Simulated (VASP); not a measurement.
Here is a VASP 6.6.1 calculation.

The input INCAR:

```
ALGO = Normal
EDIFF = 1E-7
ENCUT = 520
GGA = PE
ISIF = 2
ISMEAR = -1
LASPH = T
LCHARG = F
LREAL = F
LWAVE = F
NBANDS = 26
NELM = 100
PREC = Accurate
SIGMA = 0.05
```

Contents of KPOINTS:

```
k-points
0
Gamma
  9 9 9
```

File POSCAR:

```
Pd3I
1.0
   -2.1752015689      2.1752015689      3.9269146649
    2.1752015689     -2.1752015689      3.9269146649
    2.1752015689      2.1752015689     -3.9269146649
I Pd
1 3
Direct
    0.0000000000      0.0000000000      0.0000000000
    0.5000000000      0.5000000000      0.0000000000
    0.2500000000      0.7500000000      0.5000000000
    0.7500000000      0.2500000000      0.5000000000
```

Potentials or basis: VASP PAW PBE potentials, release 64 (I, Pd).

Launch:

```sh
$ cat potpaw_PBE.64/I/POTCAR potpaw_PBE.64/Pd/POTCAR > POTCAR
$ mpirun -np 1 vasp_std > vasp.out
```

(1) Predict the pressure.

(2) Predict the band gap on the k mesh.

Answers

(1) -4.3 GPa.

(2) zero (an odd number of electrons rules out a gap without spin polarisation).

Caveat: the cell stands under tension; spin-orbit coupling is left out, which moves the levels of the heavy elements.

The PBE single point behind this (4 atoms in its input) took 2.3 min of wall time on one MPI rank of Intel Xeon Platinum 8559C (Emerald Rapids). The host was shared with other jobs.
